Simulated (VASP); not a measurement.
Input of a VASP 6.6.1 run:

The input INCAR:

```
  ALGO = Normal
  EDIFF = 1E-6
  ENCUT = 520
  GGA = PE
  ISIF = 2
  ISMEAR = 0
  LASPH = True
  LCHARG = True
  LELF = True
  LREAL = False
  LVHAR = True
  LWAVE = False
  NBANDS = 35
  NELM = 60
  PREC = Accurate
  SIGMA = 0.05
```

The input KPOINTS:

```
k-points
0
Gamma
  6 6 8
```

The input POSCAR:

```
SnO2
1.0
    4.8539386023      0.0000000000      0.0000000000
    0.0000000000      4.8539523402      0.0000000000
    0.0000000000      0.0000000000      3.2031140837
Sn O
2 4
Direct
    0.5000000000      0.5000000000      0.5000000000
    0.0000000000      0.0000000000      0.0000000000
    0.3358655675      0.3359234599      0.0000000000
    0.8358655675      0.1640765401      0.5000000000
    0.1641344325      0.8359234599      0.5000000000
    0.6641344325      0.6640765401      0.0000000000
```

Potentials or basis: VASP PAW PBE potentials, release 64 (Sn_d, O).

Run with:

```console
$ cat potpaw_PBE.64/Sn_d/POTCAR potpaw_PBE.64/O/POTCAR > POTCAR
$ mpirun -np 1 vasp_std > vasp.out
```

(1) Estimate the pressure.

(2) Estimate the largest force.

(3) Estimate the band gap on the k mesh.

Results:

(1) 18.4 GPa.

(2) 5.236 eV/Å.

(3) 1.31 eV.

Caveat: the stress differs along the axes, from 14 to 27 GPa; spin-orbit coupling is left out, which moves the levels of the heavy elements; forces of over 1 eV/Å act on the atoms, so gaps and moduli don't describe the material at rest.

Time and hardware: the PBE single point behind this (6 atoms in its input) took 57 s on one MPI rank of Intel Xeon 6975P-C (Granite Rapids). The host was shared with other jobs, which can slow a run.
